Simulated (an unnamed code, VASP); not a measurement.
K2S: VASP beside the unnamed code

Contents of POSCAR:

```
K2S
1.0
    0.0000000000      3.3998600000      3.3998600000
    3.3998600000      0.0000000000      3.3998600000
    3.3998600000      3.3998600000      0.0000000000
K S
2 1
Direct
    0.2500000000      0.2500000000      0.2500000000
    0.7500000000      0.7500000000      0.7500000000
    0.0000000000      0.0000000000      0.0000000000
```

Contents of INCAR.step1:

```
PREC     = Accurate       # precision mode
ENCUT    = 550            # plane-wave cutoff, eV
ISMEAR   = 0              # smearing method
SIGMA    = 0.05           # smearing width, eV
LREAL    = False          # projectors in reciprocal space
LASPH    = True           # aspherical terms in the spheres
NELM     = 120            # most SCF steps
NBANDS   = 19             # bands
GGA      = PE             # functional
ALGO     = Normal         # electronic algorithm
EDIFF    = 1E-5           # SCF threshold, eV
LWAVE    = True           # write WAVECAR
LCHARG   = False          # write CHGCAR
GGA_COMPAT= False
```

File INCAR.step2:

```
PREC     = Accurate       # precision mode
ENCUT    = 550            # plane-wave cutoff, eV
EDIFF    = 1E-6           # SCF threshold, eV
ISMEAR   = 0              # smearing method
SIGMA    = 0.05           # smearing width, eV
LREAL    = False          # projectors in reciprocal space
LASPH    = True           # aspherical terms in the spheres
NELM     = 120            # most SCF steps
ALGO     = Normal         # electronic algorithm
ISIF     = 2              # what is computed and relaxed
LWAVE    = False          # write WAVECAR
LCHARG   = False          # write CHGCAR
METAGGA  = R2SCAN         # meta-GGA
LMIXTAU  = True         
NBANDS   = 19             # bands
ISTART   = 1            
GGA_COMPAT= False
```

KPOINTS

```
regular mesh
0
Gamma
  6 6 6
```

Input for the unnamed code:

```yaml
crystal:
  lattice:
    - [0.0, 3.39986, 3.39986]
    - [3.39986, 0.0, 3.39986]
    - [3.39986, 3.39986, 0.0]
  atoms:
    - { symbol: K, position: [0.25, 0.25, 0.25] }
    - { symbol: K, position: [0.75, 0.75, 0.75] }
    - { symbol: S, position: [0.0, 0.0, 0.0] }
basis:
  ecutwfc: 500
kpoints:
  mp_grid: { grid: [6, 6, 6] }
hamiltonian:
  xc: r2scan
scf:
  occupations: { method: gaussian, width: 0.05 }
output:
  forces: true
  stress: true
  eigenvalues: true
```

Change from the starting cell: strain -0.080 along x and y, -0.080 along z.

Alike in both runs: task single point; functional r2SCAN; k mesh 6 × 6 × 6; occupations gaussian, width 0.05 eV; no spin polarisation.

```csv
,VASP,unnamed code
version,VASP 6.6.1,unnamed code
potentials or method,"VASP PAW PBE potentials, release 64 (K_sv, S)","scalar-relativistic, plane waves, PAW"
plane-wave cutoff (eV),550,500
valence electrons in the cell,24,24
```

The unnamed code gave:

| Property | Result |
| --- | --- |
| gap on the k mesh at the Fermi level (eV) | 3.40 |
| least direct gap on the mesh (eV) | 3.67 |
| pressure (GPa) | 9.1 |

Task: What did VASP give for the same quantities?

Result: gap on the k mesh at the Fermi level (eV): 3.41; least direct gap on the mesh (eV): 3.67; pressure (GPa): 9.2.

VASP's potentials were made for PBE, not for r2SCAN. The functional is the same, so the differences come from potentials, cutoffs and numerics.

How long it took:

|  | VASP | unnamed code |
| --- | --- | --- |
| wall time | not given | 1.8 s |
| run on | 1 core | 1 thread |
| processor | Intel Xeon Platinum 8259CL (Skylake/Cascade Lake) | not recorded |
| launch command | `mpirun -np 1 vasp_std > vasp.out` | `dft run input.yaml --threads 1 --pin off --max-ram 1228MiB --backend cpu --events-out ev --progress --plain --runs-dir out` |

Each run was timed once on a shared host, so it is rough. A run may also have computed things that aren't shown. The unnamed code was a development build.
